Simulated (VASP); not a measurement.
# GaAs (F-43m) in VASP: single point with PBE

Aim: the single point of GaAs with PBE.

Program: VASP 6.6.1. These are calculated values, not measurements. Logs are shortened: lines on timing, memory, paths and dates and some standing lists are left out, and cuts for length are marked.

## 1. The cell of the first run

Symmetry: F-43m, No. 216, cubic system. The conventional cell has a = 5.650 Å, b = 5.650 Å, c = 5.650 Å, α = 90.00°, β = 90.00°, γ = 90.00°. Within 3.2 Å of Ga (site symmetry -43m) lie 4 As at 2.45 Å. Within 3.2 Å of As (site symmetry -43m) lie 4 Ga at 2.45 Å.

## 2. Single point, PBE

Input file INCAR:

```
PREC = Accurate
ENCUT = 500
EDIFF = 1E-6
ISMEAR = 0
SIGMA = 0.02
LREAL = False
LASPH = True
NELM = 120
ALGO = Normal
ISIF = 2
LWAVE = False
LCHARG = False
GGA = PE
NBANDS = 46
GGA_COMPAT = False
```

Input file KPOINTS:

```
regular mesh
0
Gamma
  4 4 4
```

Input file POSCAR:

```
GaAs
1.0
    5.6500000000      0.0000000000      0.0000000000
    0.0000000000      5.6500000000      0.0000000000
    0.0000000000      0.0000000000      5.6500000000
Ga As
4 4
Direct
    0.0000000000      0.0000000000      0.0000000000
    0.0000000000      0.5000000000      0.5000000000
    0.5000000000      0.0000000000      0.5000000000
    0.5000000000      0.5000000000      0.0000000000
    0.2500000000      0.2500000000      0.2500000000
    0.2500000000      0.7500000000      0.7500000000
    0.7500000000      0.2500000000      0.7500000000
    0.7500000000      0.7500000000      0.2500000000
```

Potentials or basis: VASP PAW PBE potentials, release 64 (Ga_d, As).

Started as:

```
> cat potpaw_PBE.64/Ga_d/POTCAR potpaw_PBE.64/As/POTCAR > POTCAR
> mpirun -np 1 vasp_std > vasp.out
```

OUTCAR:

```text
PREC = Accurate
   ENCUT = 500
   EDIFF = 1E-6
   ISMEAR = 0
   LREAL = False
   LASPH = True
   NELM = 120
   ISIF = 2
   GGA = PE

 ion  position               nearest neighbor table
   1  0.000  0.000  0.000-   5 2.45   6 2.45   7 2.45   8 2.45
   2  0.000  0.500  0.500-   5 2.45   6 2.45   7 2.45   8 2.45
   3  0.500  0.000  0.500-   5 2.45   6 2.45   7 2.45   8 2.45
   4  0.500  0.500  0.000-   5 2.45   6 2.45   7 2.45   8 2.45
   5  0.250  0.250  0.250-   1 2.45   2 2.45   3 2.45   4 2.45
   6  0.250  0.750  0.750-   1 2.45   2 2.45   3 2.45   4 2.45
   7  0.750  0.250  0.750-   1 2.45   2 2.45   3 2.45   4 2.45
   8  0.750  0.750  0.250-   1 2.45   2 2.45   3 2.45   4 2.45

  LATTYP: Found a simple cubic cell.
 ALAT       =     5.6500000000

  Lattice vectors:

 A1 = (   5.6500000000,   0.0000000000,   0.0000000000)
 A2 = (   0.0000000000,   5.6500000000,   0.0000000000)
 A3 = (   0.0000000000,   0.0000000000,   5.6500000000)

Analysis of symmetry for initial positions (statically):
=====================================================================
 Subroutine PRICEL returns following result:

  LATTYP: Found a face centered cubic cell.
 ALAT       =     5.6500000000

  Lattice vectors:

 A1 = (   2.8250000000,  -2.8250000000,   0.0000000000)
 A2 = (   2.8250000000,   0.0000000000,   2.8250000000)
 A3 = (   0.0000000000,  -2.8250000000,   2.8250000000)

   4 primitive cells build up your supercell.

 Routine SETGRP: Setting up the symmetry group for a
 simple cubic supercell.

 Subroutine GETGRP returns: Found 24 space group operations
 (whereof 24 operations were pure point group operations)
 out of a pool of 48 trial point group operations.

The static configuration has the point symmetry T_d .

Analysis of symmetry for dynamics (positions and initial velocities):
=====================================================================
 Subroutine PRICEL returns following result:

  LATTYP: Found a face centered cubic cell.
 ALAT       =     5.6500000000

  Lattice vectors:

 A1 = (   2.8250000000,  -2.8250000000,   0.0000000000)
 A2 = (   2.8250000000,   0.0000000000,   2.8250000000)
 A3 = (   0.0000000000,  -2.8250000000,   2.8250000000)

[... 93 lines left out ...]
   NELM   =    120;   NELMIN=  2; NELMDL= -5     # of ELM steps
   EDIFF  = 0.1E-05   stopping-criterion for ELM
   LREAL  =      F    real-space projection
   EDIFFG = 0.1E-04   stopping-criterion for IOM
   NSW    =      0    number of steps for IOM
   IBRION =     -1    ionic relax: 0-MD 1-quasi-New 2-CG
   NFREE  =      0    steps in history (QN), initial steepest desc. (CG)
   ISIF   =      2    stress and relaxation
   ISYM   =      2    0-nonsym 1-usesym 2-fastsym
   POTIM  = 0.5000    time-step for ionic-motion
   TEBEG  =    0.0;   TEEND  =   0.0 temperature during run
   PSTRESS=    0.0 pullay stress
   NELECT =      72.0000    total number of electrons
   NUPDOWN=      -1.0000    fix difference up-down
   EMIN   =  10.00;   EMAX   =-10.00  energy-range for DOS
   EFERMI =   0.00;   METHOD = LEGACY
   ISMEAR =     0;   SIGMA  =   0.02  broadening in eV -4-tet -1-fermi 0-gaus
   EFERMI_NEDOS =   21; number of points for ismear=-14 and -15
   IALGO  =     38    algorithm
   IMIX   =      4    mixing-type and parameters
     AMIX     =   0.40;   BMIX     =  1.00
     AMIX_MAG =   1.60;   BMIX_MAG =  1.00
  volume/ion in A,a.u.               =      22.55       152.14
  Fermi-wavevector in a.u.,A,eV,Ry     =   1.205417  2.277907 19.769666  1.453029
  Thomas-Fermi vector in A             =   2.341114
   LORBIT       =      0    0 simple, 1 ext, 2 COOP (PROOUT), +10 PAW based schemes
   GGA     = PE    functional components
   LHFCALC =     F    Hartree Fock is set to
   AEXX    =    0.0000 exact exchange contribution
   IVDW    =     0    specifies the selected vdW correction
   LEPSILON=     F    determine dielectric tensor
   LRPA    =     F    only Hartree local field effects (RPA)
 non-spin polarized calculation
 Gauss-broadening in eV      SIGMA  =   0.02
  energy-cutoff  :      500.00
  volume of cell :      180.36
 maximum number of plane-waves:      4632
 NGX is ok and might be reduce to    42

 number of electron      72.0000059 magnetization

 Free energy of the ion-electron system (eV)
  ---------------------------------------------------
  ext. energy  EPLUGINS =         0.00000000
  ---------------------------------------------------
  free energy    TOTEN  =       -32.97530312 eV

  energy without entropy =      -32.97530312  energy(sigma->0) =      -32.97530312

 E-fermi :   4.0868     XC(G=0):  -9.5958

 val. band max:        3.9519378756   @ k =   0.0000   0.0000   0.0000
 cond. band min:       4.4866393789   @ k =   0.0000   0.0000   0.0000
 fundamental gap:      0.5347015034
 Fermi energy:         4.0867971306

 k-point     1 :       0.0000    0.0000    0.0000
  band No.  band energies     occupation
      1     -10.9736      2.00000
      2     -10.9736      2.00000
      3     -10.9736      2.00000
      4     -10.8618      2.00000
      5     -10.8618      2.00000
      6     -10.8618      2.00000
[... 479 lines left out ...]
     45       8.5858      0.00000
     46       8.5858      0.00000

------------------------ aborting loop because EDIFF is reached ----------------------------------------

  FORCE on cell =-STRESS in cart. coord.  units (eV):
  Direction    XX          YY          ZZ          XY          YZ          ZX
  --------------------------------------------------------------------------------------
  -------------------------------------------------------------------------------------
  Total        4.0358261      4.0358261      4.0358261      0.0000000     -0.0000000      0.0000000
  in kB       35.8507032     35.8507032     35.8507032      0.0000000     -0.0000000      0.0000000
  external PRESSURE =      35.8507032 kB  Pullay stress =       0.0000000 kB

 VOLUME and BASIS-vectors are now :
 -----------------------------------------------------------------------------
  energy-cutoff  :      500.00
  volume of cell :      180.36
      direct lattice vectors                 reciprocal lattice vectors
     5.650000000  0.000000000  0.000000000     0.176991150  0.000000000  0.000000000
     0.000000000  5.650000000  0.000000000     0.000000000  0.176991150  0.000000000
     0.000000000  0.000000000  5.650000000     0.000000000  0.000000000  0.176991150

 POSITION                                       TOTAL-FORCE (eV/Angst)
 -----------------------------------------------------------------------------------
      0.00000      0.00000      0.00000        -0.000000      0.000000     -0.000000
      0.00000      2.82500      2.82500        -0.000000      0.000000      0.000000
      2.82500      0.00000      2.82500        -0.000000     -0.000000     -0.000000
      2.82500      2.82500      0.00000         0.000000     -0.000000      0.000000
      1.41250      1.41250      1.41250         0.000000      0.000000      0.000000
      1.41250      4.23750      4.23750         0.000000     -0.000000      0.000000
      4.23750      1.41250      4.23750         0.000000      0.000000     -0.000000
      4.23750      4.23750      1.41250         0.000000     -0.000000      0.000000
 -----------------------------------------------------------------------------------
    total drift:                                0.000000     -0.000000     -0.000000

  FREE ENERGIE OF THE ION-ELECTRON SYSTEM (eV)
  ---------------------------------------------------
  free  energy   TOTEN  =       -32.9753031214 eV

  energy  without entropy=      -32.9753031214  energy(sigma->0) =      -32.97530312
```

It took 2.6 min on 1 thread of Intel Xeon 8481C, shared host; peak memory 0.29 GiB.

Results:

| Item | Value |
| --- | --- |
| Free energy | -32.9753 eV |
| Pressure | 3.6 GPa |
| Band gap on the k mesh | 0.53 eV |

Caveat: the cell stands under pressure; semilocal functionals underestimate gaps, and a narrow one can read as zero. A k mesh can miss the band edges.
